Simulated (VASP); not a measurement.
A run of VASP 6.6.1 is set up as follows.

The input INCAR:

```
ALGO = Normal ; EDIFF = 1E-6
ENCUT = 520 ; GGA_COMPAT = False
ISIF = 2 ; ISMEAR = -1
LASPH = True ; LCHARG = False
LREAL = False ; LWAVE = False
NBANDS = 26 ; NELM = 120
PREC = Accurate ; SIGMA = 0.1
```

File KPOINTS:

```
k-points
0
Gamma
  4 4 4
```

Contents of POSCAR:

```
Mg4HO4
1.0
    0.0000000000      4.2170000000      4.2170000000
    4.2170000000      0.0000000000      4.2170000000
    2.1085000000      2.1085000000      0.0000000000
Mg O H
4 4 1
Direct
    0.0000000000      0.0000000000      0.0000000000
    0.0000000000      0.5000000000      0.0000000000
    0.5000000000      0.0000000000      0.0000000000
    0.5000000000      0.5000000000      0.0000000000
    0.2500000000      0.2500000000      0.5000000000
    0.2500000000      0.7500000000      0.5000000000
    0.7500000000      0.2500000000      0.5000000000
    0.7500000000      0.7500000000      0.5000000000
   -0.1327449609     -0.1327449609      0.7654899217
```

Potentials or basis: VASP PAW LDA potentials, release 64 (Mg, O, H).

Run with:

```sh
$ cat potpaw_LDA.64/Mg/POTCAR potpaw_LDA.64/O/POTCAR potpaw_LDA.64/H/POTCAR > POTCAR
$ mpirun -np 1 vasp_std > vasp.out
```

Question: Estimate the band gap on the k mesh.

Answer: Zero (an odd number of electrons rules out a gap without spin polarisation).

Question: What does it give for the pressure?

Answer: 4.2 GPa.

Question: Estimate the largest force.

Answer: 1.286 eV/Å.

Forces in eV/Å, atoms in the order of the input:
```
Mg   0.000  0.000  0.418
Mg  -0.424  0.424 -0.339
Mg   0.424 -0.424 -0.339
Mg   0.000  0.000 -0.036
O    0.000  0.000  0.004
O   -0.743  0.743  0.741
O    0.743 -0.743  0.741
O    0.000  0.000 -1.198
H    0.000  0.000  0.007
```

Caveat: the k points lie up to 0.53 Å⁻¹ apart, too coarse for converged energies and pressures of a metal; an odd number of electrons without spin polarisation forces a metal; a magnetic or distorted state may lie lower.

Run time: the LDA single point behind this (9 atoms in its input) took 46 s of wall time on one MPI rank of Intel Xeon 8481C. The host was shared with other jobs, which can slow a run.
